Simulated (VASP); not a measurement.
WSe2:

```xyz
6
Lattice="3.2900 0.0000 0.0000 -1.6450 2.8492 0.0000 0.0000 0.0000 12.9700" Properties=species:S:1:pos:R:3 pbc="T T T"
W     0.0000    1.8995    3.2425
W     1.6450    0.9497    9.7275
Se    0.0000    1.8995    8.0544
Se    1.6450    0.9497    1.5694
Se    0.0000    1.8995   11.4006
Se    1.6450    0.9497    4.9156
```

* Program: VASP 6.6.1
* Task: relaxation of cell and atoms
* Functional: r2SCAN
* Potentials or basis: VASP PAW PBE potentials, release 64 (W_sv, Se)
* Cutoff: 600 eV
* k mesh: 9 × 9 × 2
* Occupations: gaussian, width 0.02 eV
* Spin: no spin polarisation

At the start: pressure 2.0 GPa; volume 20.26 Å³/atom.

Problem. Where does the relaxation end?

Solution. Over 15 steps the energy falls by 9.9 meV/atom and the volume is 21.77 Å³/atom (+7.5 %); space group P6_3/mmc (No. 194, to 0.1 Å) before and after.

The path:
| step | energy change (eV) | largest force (eV/Å) | pressure (GPa) | volume (Å³) |
| --- | --- | --- | --- | --- |
| 1 | 0.0000 | 0.1137 | 2.03 | 121.58 |
| 2 | 0.0015 | 0.5468 | -2.58 | 126.15 |
| 3 | -0.0147 | 0.3290 | -0.30 | 123.78 |
| 4 | -0.0266 | 0.0966 | 0.08 | 124.72 |
| 5 | -0.0269 | 0.0582 | 0.13 | 124.87 |
| 6 | -0.0368 | 0.0475 | 0.09 | 125.67 |
| 7 | -0.0546 | 0.0145 | 0.09 | 128.04 |
| 8 | -0.0547 | 0.0634 | 0.52 | 132.74 |
| 9 | -0.0587 | 0.0456 | 0.37 | 130.79 |
| 10 | -0.0590 | 0.0405 | 0.33 | 130.29 |
| 11 | -0.0496 | 0.2554 | -1.69 | 132.28 |
| 12 | -0.0593 | 0.0058 | 0.01 | 130.59 |
| 13 | -0.0593 | 0.0069 | 0.01 | 130.60 |
| 14 | -0.0593 | 0.0044 | -0.02 | 130.69 |
| 15 | -0.0593 | 0.0019 | 0.00 | 130.64 |

Final structure:
```
W Se
1.0
     3.31761    0.00000    0.00000
    -1.65881    2.87314    0.00000
     0.00000    0.00000   13.70532
W Se
2 4
Direct
  0.33333 0.66667 0.25000
  0.66667 0.33333 0.75000
  0.33333 0.66667 0.62864
  0.66667 0.33333 0.12864
  0.33333 0.66667 0.87136
  0.66667 0.33333 0.37136
```

Caveat: the PAW data sets were made with another functional, which shifts forces and pressure a little.

Cost: the r2SCAN cell relaxation behind this (6 atoms in its input) needed 44 min of wall time on one MPI rank of Intel Xeon 6975P-C (Granite Rapids). Launch command: `mpirun -np 1 vasp_std > vasp.out`. The host was shared, so the time is rough.
